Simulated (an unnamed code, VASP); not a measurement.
One calculation of Si16O, two programs

```
Si O
1.0
     0.00000    5.43000    5.43000
     5.43000    0.00000    5.43000
     5.43000    5.43000    0.00000
Si O
16 1
Cartesian
  -0.0232 0.0390 -0.0251
  1.2251 1.5711 1.2196
  2.9117 2.6451 -0.0648
  4.1370 4.0433 1.3328
  2.6274 -0.0984 2.6236
  3.9708 1.2587 3.9751
  5.4097 2.6866 2.7557
  6.6587 3.9302 4.2866
  -0.0641 2.6445 2.9033
  1.3317 4.0428 4.1304
  2.5970 5.3040 2.5938
  3.9484 6.6555 3.9443
  2.7517 2.6900 5.4112
  4.2829 3.9342 6.6572
  5.3634 5.6083 5.3621
  6.7592 6.8359 6.7598
  5.9316 3.2078 5.9288
```

Alike in both runs: functional PBE; k mesh 2 × 2 × 2; occupations fermi-dirac, width 0.02 eV; collinear spin.

The unnamed code relaxed the structure, and its values are those at the end. VASP's run is a single point on that final structure, the one shown.

```csv
,VASP,unnamed code
version,VASP 6.6.1,unnamed code
potentials or method,"VASP PAW PBE potentials, release 64 (Si, O)","scalar-relativistic, plane waves, PAW"
plane-wave cutoff (eV),520,420
valence electrons in the cell,70,70
```

```tsv
	VASP	unnamed code	unnamed code less VASP
rms of the force components (eV/Å)	0.017	0.016	-0.0016
net moment per atom (μB)	0.00	0.00	0.000
```

The unnamed code's warnings: filled band counts differ across k points, seeded moment not kept.

The k mesh is coarse, so the values compare programs but aren't converged.

Cost of the runs:

|  | unnamed code | VASP |
| --- | --- | --- |
| wall time | 198 s | not given |
| run on | 1 thread | 1 core |
| processor | Arm Neoverse V2 | Intel Xeon 6975P-C (Granite Rapids) |
| launch command | `dft run input.yaml --threads 1 --pin off --max-ram 3072MiB --backend cpu --events-out ev --progress --plain --runs-dir out` | `mpirun -np 1 vasp_std > vasp.out` |

Each run was timed once on a host shared with other jobs, which can slow it. The unnamed code's time covers its whole relaxation, of 9 steps. The unnamed code was a development build. These times show the scale of the cost.
